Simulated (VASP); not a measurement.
The system is MgSe.

```
Mg Se
1.0
     0.00000    2.97354    2.97354
     2.97354    0.00000    2.97354
     2.97354    2.97354    0.00000
Mg Se
1 1
Cartesian
  0.0000 0.0000 0.0000
  1.4868 1.4868 1.4868
```

Base run:

| Quantity | Value |
| --- | --- |
| Program | VASP 6.6.1 |
| Functional | r2SCAN |
| Potentials or basis | VASP PAW PBE potentials, release 64 (Mg, Se) |
| Cutoff | 660 eV |
| k mesh | 6 × 6 × 6 |
| Occupations | gaussian, width 0.01 eV |
| Spin | no spin polarisation |

Its results: band gap on the k mesh 3.32 eV; pressure -0.2 GPa.

Problem. The run is repeated on the same cell with these changes: functional from r2SCAN to PBE; cutoff from 660 eV to 600 eV; k mesh from 6 × 6 × 6 to 8 × 8 × 8. What comes out?

Solution. Band gap on the k mesh 2.64 eV; pressure 1.1 GPa.

Several settings changed at once.

Caveats: the structure was generated, so it needn't be the stable form of MgSe; the PAW data sets were made with another functional, which shifts forces and pressure a little (at least some runs).

Wall times with 2 atoms in the input: PBE single point, 29 s; r2SCAN single point, 88 s. They ran on one MPI rank of AMD EPYC 7R13 (Zen 3). Launch command: `mpirun -np 1 vasp_std > vasp.out`. This isn't a like-for-like benchmark. The hosts were shared, so the times are rough.
